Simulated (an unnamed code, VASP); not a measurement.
SnO2: VASP beside the unnamed code

```
CELL_PARAMETERS angstrom
-1.82722 1.82722 5.49738
1.82722 -1.82722 5.49738
1.82722 1.82722 -5.49738
ATOMIC_POSITIONS crystal
Sn 0.75000 0.25000 0.50000
Sn 0.00000 0.00000 0.00000
O 0.79700 0.79700 0.00000
O 0.95300 0.45300 0.50000
O 0.20300 0.20300 0.00000
O 0.54700 0.04700 0.50000
```

Change from the starting cell: strain -0.080 along x and y, +0.080 along z, atoms carried along.

Alike in both runs: task single point; functional LDA; k mesh 10 × 10 × 10; occupations gaussian, width 0.05 eV; no spin polarisation.

|  | VASP | unnamed code |
| --- | --- | --- |
| version | VASP 6.6.1 | unnamed code |
| potentials or method | VASP PAW LDA potentials, release 64 (Sn_d, O) | scalar-relativistic, plane waves, PAW |
| plane-wave cutoff (eV) | 520 | 420 |
| valence electrons in the cell | 52 | 52 |

```csv
,VASP,unnamed code,unnamed code less VASP
gap on the k mesh at the Fermi level (eV),2.49,2.45,-0.035
least direct gap on the mesh (eV),2.99,2.95,-0.039
pressure (GPa),26.4,25.3,-1.06
"traceless stress, the component that is largest in VASP (GPa)",-24.79,-24.35,+0.442
rms of the force components (eV/Å),0.740,0.734,-0.0055
```

LDA's correlation is that of Perdew and Zunger in VASP and of Perdew and Wang (1992) in the unnamed code. Atom by atom the forces differ by 0.006 eV/Å (rms over components).

Cost of the runs:

- unnamed code: 6.1 s of wall time on 2 threads of an Intel Xeon Platinum 8375C (Ice Lake), started by `dft run input.yaml --threads 2 --pin off --max-ram 5120MiB --backend cpu --events-out ev --progress --plain --runs-dir out`.

Each time is that of a single run on a host shared with other jobs, which can slow it. A run may also have computed things that aren't shown. The unnamed code was a development build. These times show the scale of the cost.
